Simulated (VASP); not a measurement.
# Cd3Fe (Fm-3m) in VASP: further runs

Cd3Fe is run at these levels: PBE; tasks: relaxation of cell and atoms, single point.

All numbers are computed with VASP 6.6.1; they aren't measurements. Logs are shortened: lines on timing, memory, paths and dates and some standing lists are left out, and cuts for length are marked.

**1. The cell of the first run**

It takes space group Fm-3m (No. 225, cubic). Conventional cell: a = 6.724 Å, b = 6.724 Å, c = 6.724 Å, α = 90.00°, β = 90.00°, γ = 90.00°. Within 3.8 Å of Cd (site symmetry -43m) lie 10 Cd at 2.91 to 3.36 Å and 4 Fe at 2.91 Å. Cd (site symmetry m-3m) has 8 Cd at 2.91 Å and 6 Fe at 3.36 Å within 3.8 Å. Within 3.8 Å of Fe (site symmetry m-3m) lie 14 Cd at 2.91 to 3.36 Å.

**2. Relaxation of cell and atoms, PBE**

The input, INCAR:

```
PREC = Accurate
ENCUT = 600
EDIFF = 1E-6
ISMEAR = 0
SIGMA = 0.1
LREAL = False
LASPH = True
NELM = 60
ALGO = Fast
ISIF = 3
LWAVE = False
LCHARG = False
GGA = PE
IBRION = 2
NSW = 80
EDIFFG = -0.01
```

The input, KPOINTS:

```
Automatic mesh
0
Gamma
  12 12 12
```

The input, POSCAR:

```
Cd3Fe
1.0
    0.0000000000      3.3620524758      3.3620524758
    3.3620524758      0.0000000000      3.3620524758
    3.3620524758      3.3620524758      0.0000000000
Cd Fe
3 1
Direct
    0.2500000000      0.2500000000      0.2500000000
    0.7500000000      0.7500000000      0.7500000000
    0.5000000000      0.5000000000      0.5000000000
    0.0000000000      0.0000000000      0.0000000000
```

Potentials or basis: VASP PAW PBE potentials, release 64 (Cd, Fe).

On the command line:

```console
$ cat potpaw_PBE.64/Cd/POTCAR potpaw_PBE.64/Fe/POTCAR > POTCAR
$ mpirun -np 1 vasp_std > vasp.out
```

OUTCAR:

```text
PREC = Accurate
   ENCUT = 600
   EDIFF = 1E-6
   ISMEAR = 0
   LREAL = False
   LASPH = True
   NELM = 60
   ISIF = 3
   GGA = PE
   IBRION = 2
   NSW = 80
   EDIFFG = -0.01

 ion  position               nearest neighbor table
   1  0.250  0.250  0.250-   4 2.91   4 2.91   4 2.91   3 2.91   3 2.91   3 2.91   4 2.91   3 2.91
                             2 3.36   2 3.36   2 3.36   2 3.36   2 3.36   2 3.36
   2  0.750  0.750  0.750-   3 2.91   3 2.91   3 2.91   4 2.91   4 2.91   4 2.91   4 2.91   3 2.91
                             1 3.36   1 3.36   1 3.36   1 3.36   1 3.36   1 3.36
   3  0.500  0.500  0.500-   1 2.91   1 2.91   1 2.91   2 2.91   2 2.91   2 2.91   2 2.91   1 2.91
                             4 3.36   4 3.36   4 3.36   4 3.36   4 3.36   4 3.36
   4  0.000  0.000  0.000-   2 2.91   2 2.91   2 2.91   1 2.91   1 2.91   1 2.91   2 2.91   1 2.91
                             3 3.36   3 3.36   3 3.36   3 3.36   3 3.36   3 3.36

  LATTYP: Found a face centered cubic cell.
 ALAT       =     6.7241049516

  Lattice vectors:

 A1 = (   0.0000000000,   3.3620524758,   3.3620524758)
 A2 = (   3.3620524758,   0.0000000000,   3.3620524758)
 A3 = (   3.3620524758,   3.3620524758,   0.0000000000)

Analysis of symmetry for initial positions (statically):
=====================================================================
 Subroutine PRICEL returns:
 Original cell was already a primitive cell.

 Routine SETGRP: Setting up the symmetry group for a
 face centered cubic supercell.

 Subroutine GETGRP returns: Found 48 space group operations
 (whereof 48 operations were pure point group operations)
 out of a pool of 48 trial point group operations.

The static configuration has the point symmetry O_h .

Analysis of symmetry for dynamics (positions and initial velocities):
=====================================================================
 Subroutine PRICEL returns:
 Original cell was already a primitive cell.

 Routine SETGRP: Setting up the symmetry group for a
 face centered cubic supercell.

 Subroutine GETGRP returns: Found 48 space group operations
 (whereof 48 operations were pure point group operations)
 out of a pool of 48 trial point group operations.

The dynamic configuration has the point symmetry O_h .

 Subroutine INISYM returns: Found 48 space group operations
 (whereof 48 operations are pure point group operations),
 and found     1 'primitive' translations

----------------------------------------------------------------------------------------

                                     Primitive cell

  volume of cell :      76.0052

  direct lattice vectors                    reciprocal lattice vectors
     0.000000000  3.362052476  3.362052476    -0.148718678  0.148718678  0.148718678
     3.362052476  0.000000000  3.362052476     0.148718678 -0.148718678  0.148718678
     3.362052476  3.362052476  0.000000000     0.148718678  0.148718678 -0.148718678

  length of vectors
     4.754660209  4.754660209  4.754660209     0.257588307  0.257588307  0.257588307

  position of ions in fractional coordinates (direct lattice)
     0.250000000  0.250000000  0.250000000
     0.750000000  0.750000000  0.750000000
     0.500000000  0.500000000  0.500000000
     0.000000000  0.000000000  0.000000000

  ion indices of the primitive-cell ions
   primitive index   ion index
                 1           1
                 2           2
                 3           3
                 4           4

----------------------------------------------------------------------------------------

 KPOINTS: Automatic mesh

Automatic generation of k-mesh.
 Grid dimensions read from file:
 generate k-points for:   12   12   12

 Generating k-lattice:

  Cartesian coordinates                     Fractional coordinates (reciprocal lattice)
    -0.012393223  0.012393223  0.012393223     0.083333333  0.000000000  0.000000000
     0.012393223 -0.012393223  0.012393223     0.000000000  0.083333333  0.000000000
     0.012393223  0.012393223 -0.012393223     0.000000000  0.000000000  0.083333333

  Length of vectors
     0.021465692  0.021465692  0.021465692

  Shift w.r.t. Gamma in fractional coordinates (k-lattice)
     0.000000000  0.000000000  0.000000000

 Subroutine IBZKPT returns following result:
 ===========================================

 Found     72 irreducible k-points:

 Following reciprocal coordinates:
            Coordinates               Weight
  0.000000  0.000000  0.000000      1.000000
  0.083333  0.000000  0.000000      8.000000
  0.166667  0.000000  0.000000      8.000000
  0.250000  0.000000  0.000000      8.000000
  0.333333  0.000000  0.000000      8.000000
  0.416667  0.000000  0.000000      8.000000
[... 16 lines left out ...]
  0.500000  0.166667  0.000000     24.000000
 -0.416667  0.166667  0.000000     24.000000
 [... further k-points ...]
   k-points           NKPTS =     72   k-points in BZ     NKDIM =     72   number of bands    NBANDS=     26
   number of dos      NEDOS =    301   number of ions     NIONS =      4
   total plane-waves  NPLWV =  64000
   dimension x,y,z NGX =    40 NGY =   40 NGZ =   40
   dimension x,y,z NGXF=    80 NGYF=   80 NGZF=   80
   ions per type =               3   1
   NGX,Y,Z   is equivalent  to a cutoff of  13.99, 13.99, 13.99 a.u.
   NGXF,Y,Z  is equivalent  to a cutoff of  27.97, 27.97, 27.97 a.u.
 SYSTEM =  unknown system
   PREC   = accura    normal or accurate (medium, high low for compatibility)
   ISTART =      0    job   : 0-new  1-cont  2-samecut
   ICHARG =      2    charge: 1-file 2-atom 10-const
   ISPIN  =      1    spin polarized calculation?
   LNONCOLLINEAR =      F non collinear calculations
   LSORBIT =      F    spin-orbit coupling
   LASPH  =      T    aspherical Exc in radial PAW
   ENCUT  =  600.0 eV  44.10 Ry    6.64 a.u.   9.50  9.50  9.50*2*pi/ulx,y,z
   NELM   =     60;   NELMIN=  2; NELMDL= -5     # of ELM steps
   EDIFF  = 0.1E-05   stopping-criterion for ELM
   LREAL  =      F    real-space projection
   EDIFFG = -.1E-01   stopping-criterion for IOM
   NSW    =     80    number of steps for IOM
   IBRION =      2    ionic relax: 0-MD 1-quasi-New 2-CG
   NFREE  =      1    steps in history (QN), initial steepest desc. (CG)
   ISIF   =      3    stress and relaxation
   ISYM   =      2    0-nonsym 1-usesym 2-fastsym
   POTIM  = 0.5000    time-step for ionic-motion
   TEBEG  =    0.0;   TEEND  =   0.0 temperature during run
   PSTRESS=    0.0 pullay stress
   NELECT =      44.0000    total number of electrons
   NUPDOWN=      -1.0000    fix difference up-down
   EMIN   =  10.00;   EMAX   =-10.00  energy-range for DOS
   EFERMI =   0.00;   METHOD = LEGACY
   ISMEAR =     0;   SIGMA  =   0.10  broadening in eV -4-tet -1-fermi 0-gaus
   EFERMI_NEDOS =   21; number of points for ismear=-14 and -15
   IALGO  =     68    algorithm
   IMIX   =      4    mixing-type and parameters
     AMIX     =   0.40;   BMIX     =  1.00
     AMIX_MAG =   1.60;   BMIX_MAG =  1.00
  volume/ion in A,a.u.               =      19.00       128.23
  Fermi-wavevector in a.u.,A,eV,Ry     =   1.364409  2.578359 25.328767  1.861612
  Thomas-Fermi vector in A             =   2.490727
   LORBIT       =      0    0 simple, 1 ext, 2 COOP (PROOUT), +10 PAW based schemes
   GGA     = PE    functional components
   LHFCALC =     F    Hartree Fock is set to
   AEXX    =    0.0000 exact exchange contribution
   IVDW    =     0    specifies the selected vdW correction
   LEPSILON=     F    determine dielectric tensor
   LRPA    =     F    only Hartree local field effects (RPA)
 conjugate gradient relaxation of ions
 non-spin polarized calculation
 RMM-DIIS sequential band-by-band and
 Gauss-broadening in eV      SIGMA  =   0.10
  energy-cutoff  :      600.00
  volume of cell :       76.01
 maximum number of plane-waves:      2637
 NGX is ok and might be reduce to    40
   NGX = 19   NGY = 19   NGZ = 19

--------------------------------------- Ionic step        1  -------------------------------------------

 number of electron      44.0000003 magnetization

 Free energy of the ion-electron system (eV)
  ---------------------------------------------------
  ext. energy  EPLUGINS =         0.00000000
  ---------------------------------------------------
  free energy    TOTEN  =        -8.51595002 eV

  energy without entropy =       -8.49330179  energy(sigma->0) =       -8.50462590

------------------------ aborting loop because EDIFF is reached ----------------------------------------

  FORCE on cell =-STRESS in cart. coord.  units (eV):
  Direction    XX          YY          ZZ          XY          YZ          ZX
  --------------------------------------------------------------------------------------
  -------------------------------------------------------------------------------------
  Total       -1.5975184     -1.5975184     -1.5975184     -0.0000000     -0.0000000      0.0000000
  in kB      -33.6754177    -33.6754177    -33.6754177     -0.0000000     -0.0000000      0.0000000
  external PRESSURE =     -33.6754177 kB  Pullay stress =       0.0000000 kB

 VOLUME and BASIS-vectors are now :
 -----------------------------------------------------------------------------
  energy-cutoff  :      600.00
  volume of cell :       76.01
      direct lattice vectors                 reciprocal lattice vectors
     0.000000000  3.362052476  3.362052476    -0.148718678  0.148718678  0.148718678
     3.362052476  0.000000000  3.362052476     0.148718678 -0.148718678  0.148718678
     3.362052476  3.362052476  0.000000000     0.148718678  0.148718678 -0.148718678
[... 39 lines left out ...]
 POSITION                                       TOTAL-FORCE (eV/Angst)
 -----------------------------------------------------------------------------------
      1.64864      1.64864      1.64864         0.000000      0.000000      0.000000
      4.94591      4.94591      4.94591        -0.000000     -0.000000     -0.000000
      3.29728      3.29728      3.29728        -0.000000      0.000000      0.000000
      3.29728      6.59455      3.29728        -0.000000      0.000000      0.000000
 -----------------------------------------------------------------------------------
    total drift:                               -0.000000     -0.000000      0.000000

  FREE ENERGIE OF THE ION-ELECTRON SYSTEM (eV)
  ---------------------------------------------------
  free  energy   TOTEN  =        -8.5469797583 eV

  energy  without entropy=       -8.5258365471  energy(sigma->0) =       -8.53640815

--------------------------------------- Ionic step        3  -------------------------------------------

 number of electron      44.0000007 magnetization

 Free energy of the ion-electron system (eV)
  ---------------------------------------------------
  ext. energy  EPLUGINS =         0.00000000
  ---------------------------------------------------
  free energy    TOTEN  =        -8.55138012 eV

  energy without entropy =       -8.52989261  energy(sigma->0) =       -8.54063636

 E-fermi :   3.4653     XC(G=0): -11.6568

 val. band max:        3.4584179592   @ k =  -0.4167   0.4167   0.0000
 cond. band min:       3.4663054794   @ k =  -0.3333   0.3333   0.0833
 fundamental gap:      0.0078875202
 Fermi energy:         3.4653364943

 k-point     1 :       0.0000    0.0000    0.0000
  band No.  band energies     occupation
      1      -6.2484      2.00000
      2      -6.2484      2.00000
      3      -5.9559      2.00000
      4      -5.9559      2.00000
      5      -5.9559      2.00000
      6      -5.6815      2.00000
[... 18 lines left out ...]
     25       7.1814      0.00000
     26       7.6388      0.00000
[... 644 lines left out ...]
      4      -5.9374      2.00000
      5      -5.8499      2.00000
      6      -5.5751      2.00000
[... 18 lines left out ...]
     25       5.6056      0.00000
     26       7.9290      0.00000

 [... further k-points ...]

------------------------ aborting loop because EDIFF is reached ----------------------------------------

  FORCE on cell =-STRESS in cart. coord.  units (eV):
  Direction    XX          YY          ZZ          XY          YZ          ZX
  --------------------------------------------------------------------------------------
  -------------------------------------------------------------------------------------
  Total        0.0145712      0.0145712      0.0145712     -0.0000000     -0.0000000      0.0000000
  in kB        0.3208179      0.3208179      0.3208179     -0.0000000     -0.0000000      0.0000000
  external PRESSURE =       0.3208179 kB  Pullay stress =       0.0000000 kB

 VOLUME and BASIS-vectors are now :
 -----------------------------------------------------------------------------
  energy-cutoff  :      600.00
  volume of cell :       72.77
      direct lattice vectors                 reciprocal lattice vectors
    -0.000000000  3.313645433  3.313645433    -0.150891219  0.150891219  0.150891219
     3.313645433 -0.000000000  3.313645433     0.150891219 -0.150891219  0.150891219
     3.313645433  3.313645433  0.000000000     0.150891219  0.150891219 -0.150891219

 POSITION                                       TOTAL-FORCE (eV/Angst)
 -----------------------------------------------------------------------------------
      1.65682      1.65682      1.65682         0.000000      0.000000     -0.000000
      4.97047      4.97047      4.97047        -0.000000     -0.000000      0.000000
      3.31365      3.31365      3.31365        -0.000000     -0.000000     -0.000000
      0.00000     -0.00000      0.00000        -0.000000     -0.000000     -0.000000
 -----------------------------------------------------------------------------------
    total drift:                               -0.000000     -0.000000      0.000000

  FREE ENERGIE OF THE ION-ELECTRON SYSTEM (eV)
  ---------------------------------------------------
  free  energy   TOTEN  =        -8.5513801205 eV

  energy  without entropy=       -8.5298926064  energy(sigma->0) =       -8.54063636

 reached required accuracy - stopping structural energy minimisation
```

It took 11 min on 1 thread of Intel Xeon 8259CL, shared host; peak memory 0.37 GiB.

What came out:

```yaml
Free_energy: -8.5514 eV
Relaxed_volume: 18.19 Å³/atom
Relaxed_cell: a = 4.686 Å, b = 4.686 Å, c = 4.686 Å, α = 60.00°, β = 60.00°, γ = 60.00°
Space_group_after_relaxing_to_0.1_Å: Fm-3m (No. 225)
Energy_gained_by_relaxing: 8.9 meV/atom
Ionic_steps: 3
Pressure_after_relaxing: 0.0 GPa
Band_gap_on_the_k_mesh: zero (bands 22 and 23 overlap by 2.96 eV)
```

Step by step:
```
step  energy change (eV)  largest force (eV/Å)  pressure (GPa)  volume (Å³)
   1              0.0000                0.0000           -3.37        76.01
   2             -0.0310                0.0000            1.32        71.70
   3             -0.0354                0.0000            0.03        72.77
```

Final structure:
```
CELL_PARAMETERS angstrom
0.00000 3.31365 3.31365
3.31365 0.00000 3.31365
3.31365 3.31365 0.00000
ATOMIC_POSITIONS crystal
Cd 0.25000 0.25000 0.25000
Cd 0.75000 0.75000 0.75000
Cd 0.50000 0.50000 0.50000
Fe 0.00000 0.00000 0.00000
```

Caveat: the run has no spin polarisation.

**3. Single point, PBE, collinear spin, ferromagnetic start**

The input, INCAR:

```
PREC = Accurate ; ENCUT = 520
EDIFF = 1E-6 ; ISMEAR = 0
SIGMA = 0.1 ; LREAL = False
LASPH = True ; NELM = 150
ALGO = Normal ; ISIF = 2
LWAVE = False ; LCHARG = False
ISPIN = 2 ; MAGMOM = 0 0 0 4.5
LORBIT = 11 ; LMAXMIX = 4
GGA = PE ; NBANDS = 34
```

KPOINTS is that of step 2.

POSCAR is that of step 2.

Potentials or basis: VASP PAW PBE potentials, release 64 (Cd, Fe).

On the command line:

```console
$ cat potpaw_PBE.64/Cd/POTCAR potpaw_PBE.64/Fe/POTCAR > POTCAR
$ mpirun -np 1 vasp_std > vasp.out
```

Run time: 5.2 min. Hardware: 1 thread of Intel Xeon Platinum 8259CL at 2.50GHz (Skylake/Cascade Lake), shared host; peak memory 0.42 GiB.

The run converged. Its results:

* Free energy: -9.2123 eV
* Pressure: 0.4 GPa
* Net moment: 2.58 μB per cell
* Site moments: Cd -0.04, -0.01 (each value once); Fe +2.65 μB
* Valence electrons inside the program's atomic spheres: Cd 10.35, 10.34 (each value once); Fe 6.79

Levels at points of the mesh, in eV from the Fermi level:
Spin up:
```csv
k point,band 21,band 22,band 23,band 24,band 25,band 26
"(0.00, 0.00, 0.00)",-2.43,2.24,2.92,3.15,3.15,3.15
"(0.50, 0.00, 0.00)",-2.18,-2.01,1.82,2.08,2.08,2.09
"(0.50, 0.50, 0.00)",-2.03,-2.03,-1.90,-1.90,0.72,0.82
```
Spin down:
```csv
k point,band 17,band 18,band 19,band 20,band 21,band 22,band 23,band 24,band 25,band 26
"(0.00, 0.00, 0.00)",-0.88,-0.88,-0.88,0.57,0.57,2.15,3.25,3.25,3.25,3.28
"(0.50, 0.00, 0.00)",-5.92,-0.91,-0.91,-0.27,0.24,0.24,1.76,2.23,2.23,2.91
"(0.50, 0.50, 0.00)",-4.99,-2.00,-1.87,-1.87,-0.10,-0.10,0.29,0.55,1.72,1.90
```
